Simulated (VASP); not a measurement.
# SnS2 (Berndtite-2T) (P-3m1) in VASP: further runs

SnS2 (Berndtite-2T) is run at these levels: PBE; tasks: single point.

Program: VASP 6.6.1. These are calculated values, not measurements. Logs are shortened: lines on timing, memory, paths and dates and some standing lists are left out, and cuts for length are marked.

## Step 1: The cell of the first run

Symmetry: P-3m1, No. 164, trigonal system. The conventional cell has a = 3.661 Å, b = 3.661 Å, c = 5.962 Å, α = 90.00°, β = 90.00°, γ = 120.00°. Sn (site symmetry -3m) has 6 S at 2.57 Å within 3.4 Å. S (site symmetry 3m) has 3 Sn at 2.57 Å within 3.4 Å.

## Step 2: Single point, PBE

Contents of INCAR:

```
  PREC = Accurate
  ENCUT = 500
  EDIFF = 1E-6
  ISMEAR = 0
  SIGMA = 0.01
  LREAL = F
  LASPH = T
  NELM = 120
  ALGO = Normal
  ISIF = 2
  LWAVE = F
  LCHARG = F
  GGA = PE
  NBANDS = 20
  GGA_COMPAT = F
```

Contents of KPOINTS:

```
Automatic mesh
0
Gamma
  12 12 6
```

Contents of POSCAR:

```
SnS2
1.0
    3.6607574670      0.0000000000      0.0000000000
   -1.8303787335      3.1703089635      0.0000000000
    0.0000000000      0.0000000000      5.9618049232
Sn S
1 2
Direct
    0.0000000000      0.0000000000      0.0000000000
    0.3333333333      0.6666666667      0.2455903389
    0.6666666667      0.3333333333      0.7544096611
```

Potentials or basis: VASP PAW PBE potentials, release 64 (Sn_d, S).

Started as:

```bash
> cat potpaw_PBE.64/Sn_d/POTCAR potpaw_PBE.64/S/POTCAR > POTCAR
> mpirun -np 1 vasp_std > vasp.out
```

OUTCAR:

```text
PREC = Accurate
   ENCUT = 500
   EDIFF = 1E-6
   ISMEAR = 0
   LREAL = F
   LASPH = T
   NELM = 120
   ISIF = 2
   GGA = PE

 ion  position               nearest neighbor table
   1  0.000  0.000  0.000-   2 2.57   3 2.57   2 2.57   3 2.57   3 2.57   2 2.57
   2  0.333  0.667  0.246-   1 2.57   1 2.57   1 2.57
   3  0.667  0.333  0.754-   1 2.57   1 2.57   1 2.57

  LATTYP: Found a hexagonal cell.
 ALAT       =     3.6607574670
 C/A-ratio  =     1.6285714028

  Lattice vectors:

 A1 = (   3.6607574670,   0.0000000000,   0.0000000000)
 A2 = (  -1.8303787335,   3.1703089635,   0.0000000000)
 A3 = (   0.0000000000,   0.0000000000,   5.9618049232)

Analysis of symmetry for initial positions (statically):
=====================================================================
 Subroutine PRICEL returns:
 Original cell was already a primitive cell.

 Routine SETGRP: Setting up the symmetry group for a
 hexagonal supercell.

 Subroutine GETGRP returns: Found 12 space group operations
 (whereof 12 operations were pure point group operations)
 out of a pool of 24 trial point group operations.

The static configuration has the point symmetry D_3d.

Analysis of symmetry for dynamics (positions and initial velocities):
=====================================================================
 Subroutine PRICEL returns:
 Original cell was already a primitive cell.

 Routine SETGRP: Setting up the symmetry group for a
 hexagonal supercell.

 Subroutine GETGRP returns: Found 12 space group operations
 (whereof 12 operations were pure point group operations)
 out of a pool of 24 trial point group operations.

The dynamic configuration has the point symmetry D_3d.

 Subroutine INISYM returns: Found 12 space group operations
 (whereof 12 operations are pure point group operations),
 and found     1 'primitive' translations

----------------------------------------------------------------------------------------

                                     Primitive cell

  volume of cell :      69.1911

  direct lattice vectors                    reciprocal lattice vectors
     3.660757467  0.000000000  0.000000000     0.273167509  0.157713335  0.000000000
    -1.830378733  3.170308964  0.000000000     0.000000000  0.315426670  0.000000000
     0.000000000  0.000000000  5.961804923     0.000000000  0.000000000  0.167734438

  length of vectors
     3.660757467  3.660757467  5.961804923     0.315426670  0.315426670  0.167734438

  position of ions in fractional coordinates (direct lattice)
     0.000000000  0.000000000  0.000000000
     0.333333333  0.666666667  0.245590339
     0.666666667  0.333333333  0.754409661

  ion indices of the primitive-cell ions
   primitive index   ion index
                 1           1
                 2           2
                 3           3

----------------------------------------------------------------------------------------

 KPOINTS: Automatic mesh

Automatic generation of k-mesh.
 Grid dimensions read from file:
 generate k-points for:   12   12    6

 Generating k-lattice:

  Cartesian coordinates                     Fractional coordinates (reciprocal lattice)
     0.022763959  0.013142778  0.000000000     0.083333333  0.000000000  0.000000000
     0.000000000  0.026285556  0.000000000     0.000000000  0.083333333  0.000000000
     0.000000000  0.000000000  0.027955740     0.000000000  0.000000000  0.166666667

  Length of vectors
     0.026285556  0.026285556  0.027955740

  Shift w.r.t. Gamma in fractional coordinates (k-lattice)
     0.000000000  0.000000000  0.000000000

 Subroutine IBZKPT returns following result:
 ===========================================

 Found    100 irreducible k-points:

 Following reciprocal coordinates:
            Coordinates               Weight
  0.000000  0.000000  0.000000      1.000000
  0.083333 -0.000000  0.000000      6.000000
  0.166667  0.000000  0.000000      6.000000
  0.250000  0.000000  0.000000      6.000000
  0.333333  0.000000  0.000000      6.000000
  0.416667  0.000000  0.000000      6.000000
[... 16 lines left out ...]
  0.166667  0.000000  0.166667      6.000000
  0.000000  0.166667  0.166667      6.000000
 [... further k-points ...]
   k-points           NKPTS =    100   k-points in BZ     NKDIM =    100   number of bands    NBANDS=     20
   number of dos      NEDOS =    301   number of ions     NIONS =      3
   total plane-waves  NPLWV =  37632
   dimension x,y,z NGX =    28 NGY =   28 NGZ =   48
   dimension x,y,z NGXF=    56 NGYF=   56 NGZF=   96
   ions per type =               1   2
   NGX,Y,Z   is equivalent  to a cutoff of  12.72, 12.72, 13.38 a.u.
   NGXF,Y,Z  is equivalent  to a cutoff of  25.43, 25.43, 26.77 a.u.
 SYSTEM =  unknown system
   PREC   = accura    normal or accurate (medium, high low for compatibility)
   ISTART =      0    job   : 0-new  1-cont  2-samecut
   ICHARG =      2    charge: 1-file 2-atom 10-const
   ISPIN  =      1    spin polarized calculation?
   LNONCOLLINEAR =      F non collinear calculations
   LSORBIT =      F    spin-orbit coupling
   LASPH  =      T    aspherical Exc in radial PAW
   ENCUT  =  500.0 eV  36.75 Ry    6.06 a.u.   6.67  6.67 10.87*2*pi/ulx,y,z
   NELM   =    120;   NELMIN=  2; NELMDL= -5     # of ELM steps
   EDIFF  = 0.1E-05   stopping-criterion for ELM
   LREAL  =      F    real-space projection
   EDIFFG = 0.1E-04   stopping-criterion for IOM
   NSW    =      0    number of steps for IOM
   IBRION =     -1    ionic relax: 0-MD 1-quasi-New 2-CG
   NFREE  =      0    steps in history (QN), initial steepest desc. (CG)
   ISIF   =      2    stress and relaxation
   ISYM   =      2    0-nonsym 1-usesym 2-fastsym
   POTIM  = 0.5000    time-step for ionic-motion
   TEBEG  =    0.0;   TEEND  =   0.0 temperature during run
   PSTRESS=    0.0 pullay stress
   NELECT =      26.0000    total number of electrons
   NUPDOWN=      -1.0000    fix difference up-down
   EMIN   =  10.00;   EMAX   =-10.00  energy-range for DOS
   EFERMI =   0.00;   METHOD = LEGACY
   ISMEAR =     0;   SIGMA  =   0.01  broadening in eV -4-tet -1-fermi 0-gaus
   EFERMI_NEDOS =   21; number of points for ismear=-14 and -15
   IALGO  =     38    algorithm
   IMIX   =      4    mixing-type and parameters
     AMIX     =   0.40;   BMIX     =  1.00
     AMIX_MAG =   1.60;   BMIX_MAG =  1.00
  volume/ion in A,a.u.               =      23.06       155.64
  Fermi-wavevector in a.u.,A,eV,Ry     =   1.181361  2.232448 18.988468  1.395613
  Thomas-Fermi vector in A             =   2.317636
   LORBIT       =      0    0 simple, 1 ext, 2 COOP (PROOUT), +10 PAW based schemes
   GGA     = PE    functional components
   LHFCALC =     F    Hartree Fock is set to
   AEXX    =    0.0000 exact exchange contribution
   IVDW    =     0    specifies the selected vdW correction
   LEPSILON=     F    determine dielectric tensor
   LRPA    =     F    only Hartree local field effects (RPA)
 non-spin polarized calculation
 Gauss-broadening in eV      SIGMA  =   0.01
  energy-cutoff  :      500.00
  volume of cell :       69.19
 maximum number of plane-waves:      1774
 NGX is ok and might be reduce to    28
   NGX = 13   NGY = 13   NGZ = 21

 number of electron      26.0000007 magnetization

 Free energy of the ion-electron system (eV)
  ---------------------------------------------------
  ext. energy  EPLUGINS =         0.00000000
  ---------------------------------------------------
  free energy    TOTEN  =       -13.16982164 eV

  energy without entropy =      -13.16982164  energy(sigma->0) =      -13.16982164

 E-fermi :   4.5674     XC(G=0):  -9.5067

 val. band max:        4.4392869778   @ k =   0.0833   0.0833   0.0000
 cond. band min:       5.9085923716   @ k =   0.5000   0.0000   0.3333
 fundamental gap:      1.4693053938
 Fermi energy:         4.5673850838

 k-point     1 :       0.0000    0.0000    0.0000
  band No.  band energies     occupation
      1     -16.4545      2.00000
      2     -16.4545      2.00000
      3     -16.4139      2.00000
      4     -16.3865      2.00000
      5     -16.3865      2.00000
      6      -9.2713      2.00000
[... 12 lines left out ...]
     19      13.9772      0.00000
     20      13.9772      0.00000

 k-point     2 :       0.0833   -0.0000    0.0000
  band No.  band energies     occupation
      1     -16.4588      2.00000
      2     -16.4504      2.00000
      3     -16.4107      2.00000
      4     -16.3892      2.00000
      5     -16.3861      2.00000
      6      -9.1941      2.00000
[... 12 lines left out ...]
     19      13.6045      0.00000
     20      14.0723      0.00000

 k-point     3 :       0.1667    0.0000    0.0000
  band No.  band energies     occupation
      1     -16.4718      2.00000
      2     -16.4404      2.00000
      3     -16.4037      2.00000
      4     -16.3939      2.00000
      5     -16.3841      2.00000
      6      -8.9663      2.00000
[... 12 lines left out ...]
     19      13.5058      0.00000
     20      14.2778      0.00000

 k-point     4 :       0.2500    0.0000    0.0000
  band No.  band energies     occupation
      1     -16.4914      2.00000
      2     -16.4304      2.00000
      3     -16.4081      2.00000
      4     -16.3846      2.00000
      5     -16.3776      2.00000
      6      -8.6019      2.00000
[... 12 lines left out ...]
     19      13.2655      0.00000
     20      14.6638      0.00000

 k-point     5 :       0.3333    0.0000    0.0000
  band No.  band energies     occupation
      1     -16.5119      2.00000
      2     -16.4253      2.00000
      3     -16.4158      2.00000
      4     -16.3709      2.00000
      5     -16.3661      2.00000
      6      -8.1356      2.00000
[... 12 lines left out ...]
     19      13.8099      0.00000
     20      14.7592      0.00000
[... 353 lines left out ...]
      6      -9.1616      2.00000
[... 12 lines left out ...]
     19      13.5215      0.00000
     20      14.0650      0.00000

 k-point    22 :       0.0000    0.0833    0.1667
  band No.  band energies     occupation
      1     -16.4587      2.00000
      2     -16.4504      2.00000
      3     -16.4107      2.00000
      4     -16.3892      2.00000
      5     -16.3861      2.00000
      6      -9.1616      2.00000
[... 12 lines left out ...]
     19      13.4587      0.00000
     20      13.8359      0.00000

 k-point    23 :       0.1667    0.0000    0.1667
  band No.  band energies     occupation
      1     -16.4718      2.00000
      2     -16.4404      2.00000
      3     -16.4036      2.00000
      4     -16.3939      2.00000
      5     -16.3841      2.00000
      6      -8.9345      2.00000
[... 12 lines left out ...]
     19      13.7361      0.00000
     20      14.1061      0.00000

 k-point    24 :       0.0000    0.1667    0.1667
  band No.  band energies     occupation
      1     -16.4718      2.00000
      2     -16.4404      2.00000
      3     -16.4037      2.00000
      4     -16.3939      2.00000
      5     -16.3841      2.00000
      6      -8.9340      2.00000
[... 12 lines left out ...]
     19      13.2677      0.00000
     20      14.0175      0.00000

 [... further k-points ...]
[... 5 lines left out ...]
  --------------------------------------------------------------------------------------
  -------------------------------------------------------------------------------------
  Total        1.2688417      1.2688417      1.3397703     -0.0000000      0.0000000      0.0000000
  in kB       29.3810775     29.3810775     31.0234888     -0.0000000      0.0000000      0.0000000
  external PRESSURE =      29.9285480 kB  Pullay stress =       0.0000000 kB

 VOLUME and BASIS-vectors are now :
 -----------------------------------------------------------------------------
  energy-cutoff  :      500.00
  volume of cell :       69.19
      direct lattice vectors                 reciprocal lattice vectors
     3.660757467  0.000000000  0.000000000     0.273167509  0.157713335  0.000000000
    -1.830378733  3.170308964  0.000000000     0.000000000  0.315426670  0.000000000
     0.000000000  0.000000000  5.961804923     0.000000000  0.000000000  0.167734438

 POSITION                                       TOTAL-FORCE (eV/Angst)
 -----------------------------------------------------------------------------------
      0.00000      0.00000      0.00000        -0.000000      0.000000      0.000000
     -0.00000      2.11354      1.46416         0.000000     -0.000000      0.214321
      1.83038      1.05677      4.49764        -0.000000      0.000000     -0.214321
 -----------------------------------------------------------------------------------
    total drift:                                0.000000     -0.000000     -0.000000

  FREE ENERGIE OF THE ION-ELECTRON SYSTEM (eV)
  ---------------------------------------------------
  free  energy   TOTEN  =       -13.1698216432 eV

  energy  without entropy=      -13.1698216432  energy(sigma->0) =      -13.16982164
```

Wall time 90 s (1 thread of Intel Xeon 6975P-C, shared host); peak memory 0.26 GiB.

Results:

- Free energy: -13.1698 eV
- Pressure: 3.0 GPa
- Largest force: 0.214 eV/Å
- Band gap on the k mesh: 1.47 eV, indirect (least direct gap 1.93 eV)

Forces on the atoms (eV/Å):
```
Sn   0.000  0.000  0.000
S    0.000  0.000  0.214
S    0.000  0.000 -0.214
```

Levels at points of the mesh, in eV from the valence-band top:
```csv
k point,band 9,band 10,band 11,band 12,band 13,band 14,band 15,band 16,band 17,band 18
"(0.00, 0.00, 0.00)",-0.62,-0.62,-0.33,-0.33,-0.01,1.96,3.67,5.44,5.44,8.92
"(0.50, 0.00, 0.00)",-4.31,-2.60,-2.50,-0.91,-0.27,1.71,4.54,6.06,6.23,7.61
"(0.00, 0.00, 0.50)",-1.77,-0.69,-0.69,-0.21,-0.21,3.05,3.73,5.21,5.21,8.95
"(0.50, 0.00, 0.50)",-4.70,-2.36,-1.78,-0.66,-0.57,1.52,4.76,5.66,6.44,6.95
```

Caveat: spin-orbit coupling is left out, which moves the levels of the heavy elements; this functional lacks dispersion, which binds the layers, so the pressure and a relaxed spacing across them are unreliable. A k mesh can miss the band edges.

(Continued in part 2 of 2.)
